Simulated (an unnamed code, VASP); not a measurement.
This is a calculation of FeGe for VASP 6.6.1.

File INCAR:

```
SYSTEM = FeGe
PREC = Accurate
ENCUT = 520
EDIFF = 1E-6
ISMEAR = -1
SIGMA = 0.05
LREAL = .FALSE.
LASPH = .TRUE.
NELM = 150
ALGO = Normal
ISIF = 2
LWAVE = .FALSE.
LCHARG = .TRUE.
ISPIN = 2
MAGMOM = 0 0 0 0 0 0 0 0
LORBIT = 11
NUPDOWN = 0.0
LMAXMIX = 4
GGA = PS
LELF = .TRUE.
LVHAR = .TRUE.
NBANDS = 58
```

The input KPOINTS:

```
Automatic mesh
0
G
  5 5 5
  0 0 0
```

The input POSCAR:

```
FeGe
1.0
    4.6890000000      0.0000000000      0.0000000000
    0.0000000000      4.6890000000      0.0000000000
    0.0000000000      0.0000000000      4.6890000000
Ge Fe
4 4
Direct
    0.1580000000      0.3420000000      0.6580000000
    0.3420000000      0.6580000000      0.1580000000
    0.6580000000      0.1580000000      0.3420000000
    0.8420000000      0.8420000000      0.8420000000
    0.8650000000      0.6350000000      0.3650000000
    0.6350000000      0.3650000000      0.8650000000
    0.3650000000      0.8650000000      0.6350000000
    0.1350000000      0.1350000000      0.1350000000
```

Potentials or basis: VASP PAW PBE potentials, release 64 (Ge_d, Fe).

Command:

```console
$ cat potpaw_PBE.64/Ge_d/POTCAR potpaw_PBE.64/Fe/POTCAR > POTCAR
$ mpirun -np 1 vasp_std > vasp.out
```

Question: Set up the same calculation for the unnamed code. Potentials there: unnamed-code PAW.

Answer: As run (the cutoff follows the program's own potentials):

input.yaml

```yaml
crystal:
  lattice:
    - [4.689, 0.0, 0.0]
    - [0.0, 4.689, 0.0]
    - [0.0, 0.0, 4.689]
  atoms:
    - { symbol: Ge, position: [0.158, 0.342, 0.658] }
    - { symbol: Ge, position: [0.342, 0.658, 0.158] }
    - { symbol: Ge, position: [0.658, 0.158, 0.342] }
    - { symbol: Ge, position: [0.842, 0.842, 0.842] }
    - { symbol: Fe, position: [0.865, 0.635, 0.365] }
    - { symbol: Fe, position: [0.635, 0.365, 0.865] }
    - { symbol: Fe, position: [0.365, 0.865, 0.635] }
    - { symbol: Fe, position: [0.135, 0.135, 0.135] }
hamiltonian:
  xc: pbesol
  pseudopotentials: { kind: paw }
magnetization:
  spin_polarized: true
  initial_magnetization: 0.0
  spin_locking: { lock_magnetization: hard }
kpoints:
  mp_grid: { grid: [5, 5, 5] }
scf:
  occupations: { method: fermi_dirac, width: 0.05 }
  lower_state_search: "off"
output:
  forces: true
  stress: true
  eigenvalues: true
```

Potentials or basis: unnamed-code PAW.

Launch:

```console
$ dft run input.yaml --threads 4 --pin off --max-ram 11264MiB --backend cpu --events-out ev --progress --plain --runs-dir out
```

Both were run:

|  | VASP | unnamed code | unnamed code less VASP |
| --- | --- | --- | --- |
| pressure (GPa) | -12.6 | -12.9 | -0.29 |
| rms of the force components (eV/Å) | 0.188 | 0.194 | +0.0059 |

VASP's potentials were made for PBE, not for PBEsol. Atom by atom the forces differ by 0.010 eV/Å (rms over components). With one functional, cell and mesh, what is left measures potentials, basis and numerics. VASP's potentials hold 88 valence electrons a cell and the unnamed code's 120, so a difference there can come from the potentials and not from the codes.

Time and hardware:

- unnamed code: 3 s of wall time on 4 threads of an Arm Neoverse V2, started by `dft run input.yaml --threads 4 --pin off --max-ram 11264MiB --backend cpu --events-out ev --progress --plain --runs-dir out`.

Each run was timed once on a shared host, so it is rough. A time includes anything else that the run computed. The unnamed code was a development build. These times show the scale of the cost.
